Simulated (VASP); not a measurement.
Set up this calculation in VASP 6.6.1, as the native input.

```yaml
Task: single point
Functional: PBE
Potentials_or_basis: VASP PAW PBE potentials, release 64 (Ca_sv, Si, S)
Cutoff: 520 eV
k_mesh: 4 × 4 × 4
Occupations: gaussian, width 0.1 eV
Spin: no spin polarisation
Dipole_correction: no
Further_INCAR_settings: ALGO = Normal; EDIFF = 1e-07; NBANDS = 28
```

The structure of Ca3SiS lies in POSCAR:

```
Ca3SiS
1.0
    5.1142777000      0.0000000000      0.0000000000
    0.0000000000      5.1142777000      0.0000000000
    0.0000000000      0.0000000000      5.1142777000
Ca Si S
3 1 1
Direct
    0.0000000000      0.5000000000      0.5000000000
    0.5000000000      0.0000000000      0.5000000000
    0.5000000000      0.5000000000      0.0000000000
    0.5000000000      0.5000000000      0.5000000000
    0.0000000000      0.0000000000      0.0000000000
```

The cell was generated, and may not be a known phase.

These files were run (other wordings do the same):

INCAR

```
SYSTEM = Ca3SiS
ALGO = Normal
EDIFF = 1E-7
ENCUT = 520
GGA = PE
ISIF = 2
ISMEAR = 0
LASPH = .True.
LCHARG = .True.
LELF = .True.
LREAL = .False.
LVHAR = .True.
LWAVE = .False.
NBANDS = 28
NELM = 80
PREC = Accurate
SIGMA = 0.1
```

KPOINTS

```
k-points
0
Gamma
  4 4 4
  0 0 0
```

Potentials or basis: VASP PAW PBE potentials, release 64 (Ca_sv, Si, S).

Command:

```sh
$ cat potpaw_PBE.64/Ca_sv/POTCAR potpaw_PBE.64/Si/POTCAR potpaw_PBE.64/S/POTCAR > POTCAR
$ mpirun -np 1 vasp_std > vasp.out
```

It gave:

```yaml
Pressure: 10.3 GPa
Band_gap_on_the_k_mesh: zero (filled and empty bands touch)
```

Caveat: the cell stands under pressure; semilocal functionals underestimate gaps, and a narrow one can read as zero.

It took 59 s on 1 thread of Intel(R) Xeon(R) Platinum 8259CL CPU @ 2.50GHz (Skylake/Cascade Lake), with other jobs on the host, peak memory 0.25 GiB.
